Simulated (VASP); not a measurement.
A run of VASP 6.6.1 is set up as follows.

Contents of INCAR:

```
SYSTEM = SnTe3
  PREC = Accurate
  ENCUT = 500
  EDIFF = 1E-6
  ISMEAR = -1
  SIGMA = 0.01
  LREAL = .False.
  LASPH = .True.
  NELM = 120
  ALGO = Normal
  ISIF = 2
  LWAVE = .False.
  LCHARG = .True.
  GGA = PS
  LELF = .True.
  LVHAR = .True.
  NBANDS = 24
  GGA_COMPAT = .False.
```

The input KPOINTS:

```
Automatic mesh
0
Gamma
  4 4 4
  0 0 0
```

POSCAR

```
SnTe3
1.0
    5.3263385446      0.0000000000      0.0000000000
    0.0000000000      5.3263385446      0.0000000000
    0.0000000000      0.0000000000      5.3263385446
Sn Te
1 3
Direct
    0.0000000000      0.0000000000      0.0000000000
    0.5000000000      0.0000000000      0.0000000000
    0.0000000000      0.0000000000      0.5000000000
    0.0000000000      0.5000000000      0.0000000000
```

Potentials or basis: VASP PAW PBE potentials, release 64 (Sn_d, Te).

Launch:

```sh
$ cat potpaw_PBE.64/Sn_d/POTCAR potpaw_PBE.64/Te/POTCAR > POTCAR
$ mpirun -np 1 vasp_std > vasp.out
```

Problem. Estimate the pressure.

Solution. 10.0 GPa.

Problem. What does it give for the band gap on the k mesh?

Solution. Zero (bands 16 and 17 overlap by 1.48 eV).

Caveat: the cell stands under pressure; the PAW data sets were made with another functional, which shifts forces and pressure a little; spin-orbit coupling is left out, which moves the levels of the heavy elements.

Timing: the PBEsol single point behind this (4 atoms in its input) took 42 s of wall time on one MPI rank of Intel Xeon 8481C. The host was shared, so the time is rough.
